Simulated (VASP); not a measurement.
# TaN: single point with PBE

The system is TaN.

```xyz
6
Lattice="5.1850 0.0000 0.0000 -2.5925 4.4903 0.0000 0.0000 0.0000 2.9080" Properties=species:S:1:pos:R:3 pbc="T T T"
Ta    0.0000    0.0000    0.0000
Ta    0.0000    2.9936    1.4540
Ta    2.5925    1.4968    1.4540
N     2.5925    0.0000    0.0000
N     1.2963    2.2452    0.0000
N    -1.2963    2.2452    0.0000
```

| Item | Value |
| --- | --- |
| Program | VASP 6.6.1 |
| Task | single point |
| Functional | PBE |
| Potentials or basis | VASP PAW PBE potentials, release 64 (Ta_pv, N) |
| Cutoff | 600 eV |
| k mesh | 4 × 4 × 7 |
| Occupations | gaussian, width 0.05 eV |
| Spin | collinear spin |
| Starting moments | [2.0, 2.0, 2.0, 0.0, 0.0, 0.0] μB |

```yaml
Pressure: 11.2 GPa
Band_gap_on_the_k_mesh: zero (filled and empty bands overlap)
Net_moment: 0.00 μB per cell
Valence_electrons_inside_the_program's_atomic_spheres: Ta 8.64, 9.06 (each value once); N 3.81
```

Stress tensor (GPa, compression positive):
```
11.59  0.00  0.00
 0.00 11.59  0.00
 0.00  0.00 10.40
```

Levels at points of the mesh, in eV from the Fermi level:
Spin up:
| k point | band 22 | band 23 | band 24 | band 25 | band 26 | band 27 |
| --- | --- | --- | --- | --- | --- | --- |
| (0.00, 0.00, 0.00) | -2.57 | -2.11 | -1.29 | -1.29 | 0.78 | 0.78 |
| (0.50, 0.00, 0.00) | -2.96 | -1.74 | -0.73 | 1.31 | 1.81 | 1.82 |
Spin down:
| k point | band 21 | band 22 | band 23 | band 24 | band 25 | band 26 | band 27 | band 28 |
| --- | --- | --- | --- | --- | --- | --- | --- | --- |
| (0.00, 0.00, 0.00) | -3.06 | -2.57 | -2.11 | -1.29 | -1.29 | 0.78 | 0.78 | 1.21 |
| (0.50, 0.00, 0.00) | -3.49 | -2.96 | -1.74 | -0.73 | 1.31 | 1.81 | 1.82 | 2.23 |

Run time: 2.3 min on 1 thread of Intel Xeon 8259CL, on a shared host, peak memory 0.27 GiB.

Caveat: the cell stands under pressure; spin-orbit coupling is left out, which moves the levels of the heavy elements.
